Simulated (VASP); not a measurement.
Input of a VASP 6.6.1 run:

The input INCAR:

```
ALGO = Normal
EDIFF = 1E-6
ENCUT = 520
GGA = CA
ISIF = 2
ISMEAR = -1
LASPH = T
LCHARG = F
LDAU = T
LDAUJ = 0 0
LDAUL = 2 -1
LDAUPRINT = 1
LDAUTYPE = 2
LDAUU = 8 0
LMAXMIX = 4
LREAL = F
LWAVE = F
NBANDS = 44
NELM = 150
PREC = Accurate
SIGMA = 0.05
```

The input KPOINTS:

```
k-points
0
Gamma
  9 5 5
```

The input POSCAR:

```
CuO
1.0
    2.3418500000     -1.7113000000      0.0000000000
   -1.4918200000     -1.7113000000     -5.0578700000
    2.3418500000      5.1339000000      0.0000000000
Cu O
4 4
Direct
    0.3213271600      0.9565765600      0.2905417800
    0.6786728400      0.0434234400      0.7094582200
    0.3225567000      0.5218645100      0.6836463300
    0.6774433000      0.4781354900      0.3163536700
    0.4176716400      0.7073204800      0.0098998500
    0.4139283600      0.7926795200      0.6585001500
    0.2249395900      0.3481680500      0.0734239800
    0.9434604100      0.1518319500      0.2581760200
```

Potentials or basis: VASP PAW LDA potentials, release 64 (Cu, O).

Launch:

```console
$ cat potpaw_LDA.64/Cu/POTCAR potpaw_LDA.64/O/POTCAR > POTCAR
$ mpirun -np 1 vasp_std > vasp.out
```

(1) What does it give for the band gap on the k mesh?

(2) What does it give for the pressure?

## Answers

(1) zero (bands 34 and 35 overlap by 0.24 eV).

(2) 26.5 GPa.

Caveat: the stress differs along the axes, from 14 to 43 GPa; semilocal functionals underestimate gaps, and a narrow one can read as zero; U without spin polarisation on a metal has little footing; forces of over 1 eV/Å act on the atoms, so gaps and moduli don't describe the material at rest.

Cost: the LDA+U single point behind this (8 atoms in its input) took 6.1 min of wall time on one MPI rank of Intel Xeon Platinum 8124M (Skylake/Cascade Lake). The host was shared with other jobs.
